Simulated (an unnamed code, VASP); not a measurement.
**AsPt2 in VASP and in the unnamed code**

INCAR

```
PREC = Accurate
ENCUT = 600
EDIFF = 1E-6
ISMEAR = 0
SIGMA = 0.1
LREAL = False
LASPH = True
NELM = 80
ALGO = Fast
ISIF = 3
LWAVE = False
LCHARG = False
GGA = PE
IBRION = 2
NSW = 90
EDIFFG = -0.04
```

Contents of KPOINTS:

```
Automatic mesh
0
Gamma
  6 4 4
```

POSCAR

```
AsPt2
1.0
    3.5494206227      0.0000000000      0.0000000000
    0.0000000000      6.9544087604      0.0000000000
    0.0000000000      0.0000000000      4.1370625114
As Pt
2 4
Direct
    0.0000000000      0.0000000000      0.0000000000
    0.5000000000      0.5000000000      0.5000000000
    0.2515169184      0.3361070600      0.0000000000
    0.7484830816      0.6638929400      0.0000000000
    0.7515169184      0.1638929400      0.5000000000
    0.2484830816      0.8361070600      0.5000000000
```

Input for the unnamed code:

```yaml
crystal:
  lattice:
    - [3.5494206227, 0.0, 0.0]
    - [0.0, 6.9544087604, 0.0]
    - [0.0, 0.0, 4.1370625114]
  atoms:
    - { symbol: As, position: [0.0, 0.0, 0.0] }
    - { symbol: As, position: [0.5, 0.5, 0.5] }
    - { symbol: Pt, position: [0.2515169184, 0.33610706, 0.0] }
    - { symbol: Pt, position: [0.7484830816, 0.66389294, 0.0] }
    - { symbol: Pt, position: [0.7515169184, 0.16389294, 0.5] }
    - { symbol: Pt, position: [0.2484830816, 0.83610706, 0.5] }
basis:
  ecutwfc: 420
kpoints:
  mp_grid: { grid: [6, 4, 4] }
hamiltonian:
  xc: pbe
scf:
  occupations: { method: gaussian, width: 0.1 }
  lower_state_search: "off"
output:
  forces: true
  stress: true
  eigenvalues: true
relax:
  adjacent_minimum: "off"
  f_tol: 0.04
  max_steps: 70
  cell: { stress_tol: 0.4 }
```

Alike in both runs: task relaxation of cell and atoms; functional PBE; k mesh 6 × 4 × 4; occupations gaussian, width 0.1 eV; no spin polarisation.

|  | VASP | unnamed code |
| --- | --- | --- |
| version | VASP 6.6.1 | unnamed code |
| potentials or method | VASP PAW PBE potentials, release 64 (As, Pt) | scalar-relativistic, plane waves, PAW |
| plane-wave cutoff (eV) | 600 | 420 |
| valence electrons in the cell | 50 | 102 |

|  | VASP | unnamed code | unnamed code less VASP |
| --- | --- | --- | --- |
| gap on the k mesh at the Fermi level, each at its own relaxed structure (eV) | none | none | - |
| relaxed volume (Å³/atom) | 17.14 | 17.12 | -0.025 |
| relaxed length of the cell vector where the two differ most in proportion (Å) | 6.986 | 6.977 | -0.0093 |

A gap of «none» marks a metal or a gap that the smearing closes. VASP's potentials hold 50 valence electrons a cell and the unnamed code's 102, so a difference there can come from the potentials and not from the codes.

The k mesh is coarse, so the values compare programs but aren't converged. Spin-orbit coupling is off throughout.

Run times:

- unnamed code: 45 s of wall time on 1 thread of an Intel Xeon Platinum 8488C (Sapphire Rapids), started by `dft run input.yaml --threads 1 --pin off --max-ram 2560MiB --backend cpu --events-out ev --progress --plain --runs-dir out`.

Each time is that of a single run on a host shared with other jobs, which can slow it. The unnamed code's time covers its whole relaxation, of 4 steps. The unnamed code was a development build.
